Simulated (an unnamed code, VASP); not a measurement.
## MgCd2Te3 in VASP and in the unnamed code

```xyz
6
Lattice="-4.7189 2.3363 4.3954 4.7189 -2.3363 4.3954 4.7189 2.3363 -4.3954" Properties=species:S:1:pos:R:3 pbc="T T T"
Mg    0.0000    0.0000    4.3954
Cd    2.8449    0.0000    4.3954
Cd    1.8740    2.3363    0.0000
Te    0.0000    2.3363    2.6750
Te    4.7189    0.0000    1.7203
Te    0.0000    0.0000    0.0000
```

Alike in both runs: functional PBE; k mesh 4 × 4 × 4; occupations gaussian, width 0.1 eV; no spin polarisation.

The unnamed code relaxed the structure, and its values are those at the end. VASP's run is a single point on that final structure, the one shown.

```csv
,VASP,unnamed code
version,VASP 6.6.1,unnamed code
potentials or method,"VASP PAW PBE potentials, release 64 (Mg, Cd, Te)","scalar-relativistic, plane waves, PAW"
plane-wave cutoff (eV),520,420
valence electrons in the cell,44,98
```

VASP gave:

* gap on the k mesh at the Fermi level (eV): none
* pressure (GPa): 0.1
* rms of the force components (eV/Å): 0.004

Task: What did the unnamed code give for the same quantities?

Result: gap on the k mesh at the Fermi level (eV): none; pressure (GPa): 0.0; rms of the force components (eV/Å): 0.004.

A gap of «none» marks a metal or a gap that the smearing closes. With one functional, cell and mesh, what is left measures potentials, basis and numerics. VASP's potentials hold 44 valence electrons a cell and the unnamed code's 98, so a difference there can come from the potentials and not from the codes.

The k mesh is coarse, so the values compare programs but aren't converged. Neither program's run includes spin-orbit coupling.

Cost of the runs:

- unnamed code: 170 s of wall time on 1 thread of an AMD EPYC 7B13 (Zen 3), started by `dft run input.yaml --threads 1 --pin off --max-ram 2560MiB --backend cpu --events-out ev --progress --plain --runs-dir out`.

Each time is that of a single run on a host shared with other jobs, which can slow it. The unnamed code's time covers its whole relaxation, of 18 steps. The unnamed code was a development build.
